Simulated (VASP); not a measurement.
Wanted: the native input for a VASP 6.6.1 run.

| Property | Result |
| --- | --- |
| Task | relaxation of cell and atoms |
| Functional | PBE |
| Potentials or basis | VASP PAW PBE potentials, release 64 (B, Cl) |
| Cutoff | 500 eV |
| k mesh | 6 × 6 × 6 |
| Occupations | gaussian, width 0.1 eV |
| Spin | no spin polarisation |
| Dipole correction | no |
| Further INCAR settings | ALGO = Normal; EDIFF = 1e-07; IBRION = 2; EDIFFG = -0.04; NSW = 90; ISIF = 3 |

The structure of B6Cl lies in POSCAR:

```
B6Cl
1.0
    0.0000000000      3.0406407836      3.0406407836
    3.0406407836      0.0000000000      3.0406407836
    3.0406407836      3.0406407836      0.0000000000
B Cl
6 1
Direct
    0.5000000000      0.5000000000      0.0000000000
    0.5000000000      0.0000000000      0.5000000000
    0.0000000000      0.0000000000      0.5000000000
    0.0000000000      0.5000000000      0.0000000000
    0.0000000000      0.5000000000      0.5000000000
    0.5000000000      0.0000000000      0.0000000000
    0.0000000000      0.0000000000      0.0000000000
```

The cell was generated, and may not be a known phase.

The input as run:

INCAR

```
PREC = Accurate
ENCUT = 500
EDIFF = 1E-7
ISMEAR = 0
SIGMA = 0.1
LREAL = False
LASPH = True
NELM = 120
ALGO = Normal
ISIF = 3
LWAVE = False
LCHARG = False
GGA = PE
IBRION = 2
NSW = 90
EDIFFG = -0.04
GGA_COMPAT = False
NELMIN = 4
```

KPOINTS

```
Automatic mesh
0
Gamma
  6 6 6
```

Potentials or basis: VASP PAW PBE potentials, release 64 (B, Cl).

Launch:

```bash
$ cat potpaw_PBE.64/B/POTCAR potpaw_PBE.64/Cl/POTCAR > POTCAR
$ mpirun -np 1 vasp_std > vasp.out
```

Results of the run:

```json
{"Relaxed volume": "8.08 Å³/atom", "Relaxed cell": "a = 4.309 Å, b = 4.309 Å, c = 4.309 Å, α = 60.00°, β = 60.00°, γ = 60.00°", "Space group after relaxing (to 0.1 Å)": "Fm-3m (No. 225)", "Energy gained by relaxing": "0.2 meV/atom", "Ionic steps": "2", "Pressure after relaxing": "0.0 GPa", "Band gap on the k mesh": "zero (an odd number of electrons rules out a gap without spin polarisation)"}
```

Caveat: the highest band is partly filled, so the run has too few bands; an odd number of electrons without spin polarisation forces a metal; a magnetic or distorted state may lie lower.

It took 24 s on 1 thread of Intel(R) Xeon(R) Processor (Emerald Rapids) (shared host), peak memory 0.17 GiB.
